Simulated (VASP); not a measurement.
Here is a VASP 6.6.1 calculation.

File INCAR:

```
PREC = Accurate
ENCUT = 520
EDIFF = 1E-6
ISMEAR = 0
SIGMA = 0.01
LREAL = F
LASPH = T
NELM = 120
ALGO = Normal
ISIF = 2
LWAVE = F
LCHARG = T
LDIPOL = T
IDIPOL = 3
DIPOL = 0.5 0.5 0.321
GGA = PS
LELF = T
LVHAR = T
LVACPOTAV = T
NBANDS = 16
GGA_COMPAT = F
NELMDL = -8
```

Contents of KPOINTS:

```
Automatic mesh
0
Gamma
  6 6 1
  0 0 0.5
```

The input POSCAR:

```
Si2HF
1.0
    3.8933036668      0.0000000000      0.0000000000
   -1.9466518334      3.3716998801      0.0000000000
    0.0000000000      0.0000000000     31.0516000000
Si H F
2 1 1
Direct
    0.3333333333      0.6666666667      0.3335710816
    0.6666666667      0.3333333333      0.3106869026
    0.3333333333      0.6666666667      0.3816887294
    0.6666666667      0.3333333333      0.2590176683
```

Potentials or basis: VASP PAW PBE potentials, release 64 (Si, H, F).

Command:

```sh
$ cat potpaw_PBE.64/Si/POTCAR potpaw_PBE.64/H/POTCAR potpaw_PBE.64/F/POTCAR > POTCAR
$ mpirun -np 1 vasp_std > vasp.out
```

Estimate the band gap on the k mesh.

1.57 eV.

What does it give for the largest force?

0.540 eV/Å.

Forces in eV/Å, atoms in the order of the input:
```
Si   0.000  0.000 -0.210
Si   0.000  0.000  0.540
H    0.000  0.000  0.209
F    0.000  0.000 -0.540
```

Caveat: the PAW data sets were made with another functional, which shifts forces and pressure a little.

Time and hardware: the PBEsol single point behind this (4 atoms in its input) needed 2.1 min of wall time on one MPI rank of Intel Xeon 8481C. The host was shared with other jobs, which can slow a run.
